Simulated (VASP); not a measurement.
Here is a VASP 6.6.1 calculation.

INCAR

```
SYSTEM = Zn5S6
ALGO = Normal
DIPOL = 0.5 0.5 0.500
EDIFF = 1E-7
EFIELD = -0.1
ENCUT = 520
GGA = PS
IDIPOL = 3
ISIF = 2
ISMEAR = 0
LASPH = .True.
LCHARG = .True.
LDIPOL = .True.
LELF = .True.
LREAL = .False.
LVACPOTAV = .True.
LVHAR = .True.
LWAVE = .False.
NBANDS = 59
NELM = 80
PREC = Accurate
SIGMA = 0.05
```

File KPOINTS:

```
k-points
0
Gamma
  7 7 1
  0 0 0
```

File POSCAR:

```
Zn5S6
1.0
    3.7876303068      0.0000000000      0.0000000000
    0.0000000000      3.7876303068      0.0000000000
    0.0000000000      0.0000000000     28.3912953727
S Zn
6 5
Direct
    0.0000000000      0.5000000000      0.2641654740
    0.5000000000      0.0000000000      0.3584992844
    0.0000000000      0.5000000000      0.4528330948
    0.5000000000      0.0000000000      0.5471669052
    0.0000000000      0.5000000000      0.6415007156
    0.5000000000      0.0000000000      0.7358345260
    0.5000000000      0.5000000000      0.3113323792
    0.0000000000      0.0000000000      0.4056661896
    0.5000000000      0.5000000000      0.5000000000
    0.0000000000      0.0000000000      0.5943338104
    0.5000000000      0.5000000000      0.6886676208
```

Potentials or basis: VASP PAW PBE potentials, release 64 (S, Zn).

Run with:

```bash
$ cat potpaw_PBE.64/S/POTCAR potpaw_PBE.64/Zn/POTCAR > POTCAR
$ mpirun -np 1 vasp_std > vasp.out
```

Q: What does it give for the largest force?

A: 0.535 eV/Å.

Q: What does it give for the band gap on the k mesh?

A: Zero (bands 48 and 49 overlap by 1.23 eV).

Forces in eV/Å, atoms in the order of the input:
```
S    0.000  0.000  0.302
S    0.000  0.000  0.318
S    0.000  0.000  0.058
S    0.000  0.000 -0.058
S    0.000  0.000 -0.319
S    0.000  0.000 -0.304
Zn   0.000  0.000 -0.532
Zn   0.000  0.000 -0.145
Zn   0.000  0.000  0.000
Zn   0.000  0.000  0.146
Zn   0.000  0.000  0.535
```

Caveat: the PAW data sets were made with another functional, which shifts forces and pressure a little.

Run time: the PBEsol single point behind this (11 atoms in its input) took 18 min of wall time on one MPI rank of Intel Xeon Platinum 8488C (Sapphire Rapids). The host was shared, so the time is rough.
